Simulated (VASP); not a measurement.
# GeF2 (P-3m1) in VASP: a series of runs

Runs on GeF2. Level: LDA. Tasks: single point, relaxation of cell and atoms.

Everything below comes from runs of VASP 6.6.1. Logs are shortened: lines on timing, memory, paths and dates and some standing lists are left out, and cuts for length are marked.

### 1 The cell of the first run

Symmetry: P-3m1, No. 164, trigonal system. The conventional cell has a = 3.543 Å, b = 3.543 Å, c = 3.852 Å, α = 90.00°, β = 90.00°, γ = 120.00°. Ge (site symmetry -3m) has 6 F at 2.25 Å within 3.0 Å. Within 3.0 Å of F (site symmetry 3m) lie 3 Ge at 2.25 Å and 6 F at 2.76 to 2.86 Å.

### 2 Single point, LDA

Input file INCAR:

```
SYSTEM = GeF2
  PREC = Accurate
  ENCUT = 600
  EDIFF = 1E-6
  ISMEAR = -1
  SIGMA = 0.02
  LREAL = .FALSE.
  LASPH = .TRUE.
  NELM = 120
  ALGO = Normal
  ISIF = 2
  LWAVE = .FALSE.
  LCHARG = .TRUE.
  LELF = .TRUE.
  LVHAR = .TRUE.
  NBANDS = 21
  GGA_COMPAT = .FALSE.
```

Input file KPOINTS:

```
Automatic mesh
0
G
  6 6 5
  0 0 0
```

Input file POSCAR:

```
GeF2
1.0
    3.5426934501      0.0000000000      0.0000000000
   -1.7713467251      3.0680625256      0.0000000000
    0.0000000000      0.0000000000      3.8522971179
Ge F
1 2
Direct
    0.0000000000      0.0000000000      0.0000000000
    0.3333333333      0.6666666667      0.2407496428
    0.6666666667      0.3333333333      0.7592503572
```

Potentials or basis: VASP PAW LDA potentials, release 64 (Ge_d, F).

On the command line:

```
$ cat potpaw_LDA.64/Ge_d/POTCAR potpaw_LDA.64/F/POTCAR > POTCAR
$ mpirun -np 1 vasp_std > vasp.out
```

OUTCAR:

```text
SYSTEM = GeF2
   PREC = Accurate
   ENCUT = 600
   EDIFF = 1E-6
   ISMEAR = -1
   LREAL = .FALSE.
   LASPH = .TRUE.
   NELM = 120
   ISIF = 2

 ion  position               nearest neighbor table
   1  0.000  0.000  0.000-   2 2.25   3 2.25   3 2.25   2 2.25   3 2.25   2 2.25
   2  0.333  0.667  0.241-   1 2.25   1 2.25   1 2.25
   3  0.667  0.333  0.759-   1 2.25   1 2.25   1 2.25

  LATTYP: Found a hexagonal cell.
 ALAT       =     3.5426934501
 C/A-ratio  =     1.0873921699

  Lattice vectors:

 A1 = (   3.5426934501,   0.0000000000,   0.0000000000)
 A2 = (  -1.7713467251,   3.0680625256,   0.0000000000)
 A3 = (   0.0000000000,   0.0000000000,   3.8522971179)

Analysis of symmetry for initial positions (statically):
=====================================================================
 Subroutine PRICEL returns:
 Original cell was already a primitive cell.

 Routine SETGRP: Setting up the symmetry group for a
 hexagonal supercell.

 Subroutine GETGRP returns: Found 12 space group operations
 (whereof 12 operations were pure point group operations)
 out of a pool of 24 trial point group operations.

The static configuration has the point symmetry D_3d.

Analysis of symmetry for dynamics (positions and initial velocities):
=====================================================================
 Subroutine PRICEL returns:
 Original cell was already a primitive cell.

 Routine SETGRP: Setting up the symmetry group for a
 hexagonal supercell.

 Subroutine GETGRP returns: Found 12 space group operations
 (whereof 12 operations were pure point group operations)
 out of a pool of 24 trial point group operations.

The dynamic configuration has the point symmetry D_3d.

 Subroutine INISYM returns: Found 12 space group operations
 (whereof 12 operations are pure point group operations),
 and found     1 'primitive' translations

----------------------------------------------------------------------------------------

                                     Primitive cell

  volume of cell :      41.8714

  direct lattice vectors                    reciprocal lattice vectors
     3.542693450  0.000000000  0.000000000     0.282271106  0.162969299  0.000000000
    -1.771346725  3.068062526  0.000000000     0.000000000  0.325938599  0.000000000
     0.000000000  0.000000000  3.852297118     0.000000000  0.000000000  0.259585377

  length of vectors
     3.542693450  3.542693450  3.852297118     0.325938599  0.325938599  0.259585377

  position of ions in fractional coordinates (direct lattice)
     0.000000000  0.000000000  0.000000000
     0.333333333  0.666666667  0.240749643
     0.666666667  0.333333333  0.759250357

  ion indices of the primitive-cell ions
   primitive index   ion index
                 1           1
                 2           2
                 3           3

----------------------------------------------------------------------------------------

 KPOINTS: Automatic mesh

Automatic generation of k-mesh.
 Grid dimensions read from file:
 generate k-points for:    6    6    5

 Generating k-lattice:

  Cartesian coordinates                     Fractional coordinates (reciprocal lattice)
     0.047045184  0.027161550  0.000000000     0.166666667  0.000000000  0.000000000
     0.000000000  0.054323100  0.000000000     0.000000000  0.166666667  0.000000000
     0.000000000  0.000000000  0.051917075     0.000000000  0.000000000  0.200000000

  Length of vectors
     0.054323100  0.054323100  0.051917075

  Shift w.r.t. Gamma in fractional coordinates (k-lattice)
     0.000000000  0.000000000  0.000000000

 Subroutine IBZKPT returns following result:
 ===========================================

 Found     27 irreducible k-points:

 Following reciprocal coordinates:
            Coordinates               Weight
  0.000000  0.000000  0.000000      1.000000
  0.166667  0.000000  0.000000      6.000000
  0.333333  0.000000  0.000000      6.000000
  0.500000  0.000000  0.000000      3.000000
  0.166667  0.166667  0.000000      6.000000
  0.333333  0.166667  0.000000     12.000000
[... 16 lines left out ...]
  0.500000  0.000000  0.400000      6.000000
  0.166667  0.166667  0.400000     12.000000
 [... further k-points ...]
   k-points           NKPTS =     27   k-points in BZ     NKDIM =     27   number of bands    NBANDS=     21
   number of dos      NEDOS =    301   number of ions     NIONS =      3
   total plane-waves  NPLWV =  25088
   dimension x,y,z NGX =    28 NGY =   28 NGZ =   32
   dimension x,y,z NGXF=    56 NGYF=   56 NGZF=   64
   ions per type =               1   2
   NGX,Y,Z   is equivalent  to a cutoff of  13.14, 13.14, 13.81 a.u.
   NGXF,Y,Z  is equivalent  to a cutoff of  26.28, 26.28, 27.62 a.u.
 SYSTEM =  GeF2
   PREC   = accura    normal or accurate (medium, high low for compatibility)
   ISTART =      0    job   : 0-new  1-cont  2-samecut
   ICHARG =      2    charge: 1-file 2-atom 10-const
   ISPIN  =      1    spin polarized calculation?
   LNONCOLLINEAR =      F non collinear calculations
   LSORBIT =      F    spin-orbit coupling
   LASPH  =      T    aspherical Exc in radial PAW
   ENCUT  =  600.0 eV  44.10 Ry    6.64 a.u.   7.08  7.08  7.69*2*pi/ulx,y,z
   NELM   =    120;   NELMIN=  2; NELMDL= -5     # of ELM steps
   EDIFF  = 0.1E-05   stopping-criterion for ELM
   LREAL  =      F    real-space projection
   EDIFFG = 0.1E-04   stopping-criterion for IOM
   NSW    =      0    number of steps for IOM
   IBRION =     -1    ionic relax: 0-MD 1-quasi-New 2-CG
   NFREE  =      0    steps in history (QN), initial steepest desc. (CG)
   ISIF   =      2    stress and relaxation
   ISYM   =      2    0-nonsym 1-usesym 2-fastsym
   POTIM  = 0.5000    time-step for ionic-motion
   TEBEG  =    0.0;   TEEND  =   0.0 temperature during run
   PSTRESS=    0.0 pullay stress
   NELECT =      28.0000    total number of electrons
   NUPDOWN=      -1.0000    fix difference up-down
   EMIN   =  10.00;   EMAX   =-10.00  energy-range for DOS
   EFERMI =   0.00;   METHOD = LEGACY
   ISMEAR =    -1;   SIGMA  =   0.02  broadening in eV -4-tet -1-fermi 0-gaus
   EFERMI_NEDOS =   21; number of points for ismear=-14 and -15
   IALGO  =     38    algorithm
   IMIX   =      4    mixing-type and parameters
     AMIX     =   0.40;   BMIX     =  1.00
     AMIX_MAG =   1.60;   BMIX_MAG =  1.00
  volume/ion in A,a.u.               =      13.96        94.19
  Fermi-wavevector in a.u.,A,eV,Ry     =   1.431600  2.705332 27.884844  2.049478
  Thomas-Fermi vector in A             =   2.551319
   LORBIT       =      0    0 simple, 1 ext, 2 COOP (PROOUT), +10 PAW based schemes
   GGA     = CA    functional components
   LHFCALC =     F    Hartree Fock is set to
   AEXX    =    0.0000 exact exchange contribution
   IVDW    =     0    specifies the selected vdW correction
   LEPSILON=     F    determine dielectric tensor
   LRPA    =     F    only Hartree local field effects (RPA)
 non-spin polarized calculation
  energy-cutoff  :      600.00
  volume of cell :       41.87
 maximum number of plane-waves:      1419
   NGX = 15   NGY = 15   NGZ = 15

 number of electron      28.0000005 magnetization

 Free energy of the ion-electron system (eV)
  ---------------------------------------------------
  ext. energy  EPLUGINS =         0.00000000
  ---------------------------------------------------
  free energy    TOTEN  =       -15.30569434 eV

  energy without entropy =      -15.30569434  energy(sigma->0) =      -15.30569434

 E-fermi :   2.1664     XC(G=0): -10.5283

 val. band max:        1.6539699703   @ k =   0.3333   0.3333   0.4000
 cond. band min:       3.5721654696   @ k =   0.0000   0.0000   0.4000
 fundamental gap:      1.9181954993
 Fermi energy:         2.1664006948

 k-point     1 :       0.0000    0.0000    0.0000
  band No.  band energies     occupation
      1     -22.3379      2.00000
      2     -22.2855      2.00000
      3     -22.2855      2.00000
      4     -22.2744      2.00000
      5     -22.2744      2.00000
      6     -20.8586      2.00000
[... 13 lines left out ...]
     20      16.6927      0.00000
     21      16.6927      0.00000

 k-point     2 :       0.1667    0.0000    0.0000
  band No.  band energies     occupation
      1     -22.3313      2.00000
      2     -22.3145      2.00000
      3     -22.2847      2.00000
      4     -22.2759      2.00000
      5     -22.2705      2.00000
      6     -20.7759      2.00000
[... 13 lines left out ...]
     20      15.6727      0.00000
     21      17.1974      0.00000

 k-point     3 :       0.3333    0.0000    0.0000
  band No.  band energies     occupation
      1     -22.3912      2.00000
      2     -22.3027      2.00000
      3     -22.2851      2.00000
      4     -22.2775      2.00000
      5     -22.2606      2.00000
      6     -20.5663      2.00000
[... 13 lines left out ...]
     20      15.9456      0.00000
     21      18.6360      0.00000

 k-point     4 :       0.5000    0.0000    0.0000
  band No.  band energies     occupation
      1     -22.4248      2.00000
      2     -22.2950      2.00000
      3     -22.2856      2.00000
      4     -22.2771      2.00000
      5     -22.2553      2.00000
      6     -20.4216      2.00000
[... 13 lines left out ...]
     20      15.8231      0.00000
     21      18.7642      0.00000

 k-point     5 :       0.1667    0.1667    0.0000
  band No.  band energies     occupation
      1     -22.3599      2.00000
      2     -22.3185      2.00000
      3     -22.2877      2.00000
      4     -22.2772      2.00000
      5     -22.2655      2.00000
      6     -20.6204      2.00000
[... 13 lines left out ...]
     20      15.4130      0.00000
     21      18.5552      0.00000
[... 382 lines left out ...]
     20      16.3612      0.00000
     21      17.2154      0.00000

 k-point    22 :       0.0000    0.3333    0.4000
  band No.  band energies     occupation
      1     -22.3989      2.00000
      2     -22.2985      2.00000
      3     -22.2867      2.00000
      4     -22.2778      2.00000
      5     -22.2605      2.00000
      6     -20.4026      2.00000
[... 13 lines left out ...]
     20      16.0525      0.00000
     21      17.4623      0.00000

 k-point    23 :       0.5000    0.0000    0.4000
  band No.  band energies     occupation
      1     -22.4322      2.00000
      2     -22.2914      2.00000
      3     -22.2873      2.00000
      4     -22.2758      2.00000
      5     -22.2552      2.00000
      6     -20.3269      2.00000
[... 13 lines left out ...]
     20      16.5162      0.00000
     21      16.7212      0.00000

 k-point    24 :       0.1667    0.1667    0.4000
  band No.  band energies     occupation
      1     -22.3668      2.00000
      2     -22.3153      2.00000
      3     -22.2878      2.00000
      4     -22.2777      2.00000
      5     -22.2648      2.00000
      6     -20.4449      2.00000
[... 13 lines left out ...]
     20      16.5368      0.00000
     21      18.4252      0.00000

 [... further k-points ...]

------------------------ aborting loop because EDIFF is reached ----------------------------------------

  FORCE on cell =-STRESS in cart. coord.  units (eV):
  Direction    XX          YY          ZZ          XY          YZ          ZX
  --------------------------------------------------------------------------------------
  -------------------------------------------------------------------------------------
  Total       -0.3510434     -0.3510434     -0.2129112      0.0000000      0.0000000      0.0000000
  in kB      -13.4324054    -13.4324054     -8.1468840      0.0000000      0.0000000      0.0000000
  external PRESSURE =     -11.6705649 kB  Pullay stress =       0.0000000 kB

 VOLUME and BASIS-vectors are now :
 -----------------------------------------------------------------------------
  energy-cutoff  :      600.00
  volume of cell :       41.87
      direct lattice vectors                 reciprocal lattice vectors
     3.542693450  0.000000000  0.000000000     0.282271106  0.162969299  0.000000000
    -1.771346725  3.068062526  0.000000000     0.000000000  0.325938599  0.000000000
     0.000000000  0.000000000  3.852297118     0.000000000  0.000000000  0.259585377

 POSITION                                       TOTAL-FORCE (eV/Angst)
 -----------------------------------------------------------------------------------
      0.00000      0.00000      0.00000        -0.000000     -0.000000     -0.000000
     -0.00000      2.04538      0.92744         0.000000      0.000000     -0.048072
      1.77135      1.02269      2.92486        -0.000000      0.000000      0.048072
 -----------------------------------------------------------------------------------
    total drift:                                0.000000     -0.000000      0.000000

  FREE ENERGIE OF THE ION-ELECTRON SYSTEM (eV)
  ---------------------------------------------------
  free  energy   TOTEN  =       -15.3056943416 eV

  energy  without entropy=      -15.3056943416  energy(sigma->0) =      -15.30569434
```

Run time: 16 s. Hardware: 1 thread of Intel Xeon 8259CL, shared host; peak memory 0.16 GiB.

What came out:

* Free energy: -15.3057 eV
* Pressure: -1.2 GPa
* Largest force: 0.048 eV/Å
* Band gap on the k mesh: 1.92 eV (least direct gap 3.40 eV)

Forces on the atoms (eV/Å):
```
Ge   0.000  0.000  0.000
F    0.000  0.000 -0.048
F    0.000  0.000  0.048
```

Stress tensor (GPa, compression positive):
```
-1.34  0.00  0.00
 0.00 -1.34  0.00
 0.00  0.00 -0.81
```

Levels at points of the mesh, in eV from the valence-band top:
```tsv
k point	band 10	band 11	band 12	band 13	band 14	band 15	band 16	band 17	band 18	band 19
(0.00, 0.00, 0.00)	-4.17	-3.83	-3.83	-3.22	-2.60	3.63	6.27	6.27	10.11	13.15
(0.50, 0.00, 0.00)	-4.94	-3.86	-3.28	-3.22	-0.36	3.89	6.04	7.19	9.82	10.09
```

(Part 1 of 2 ends here.)
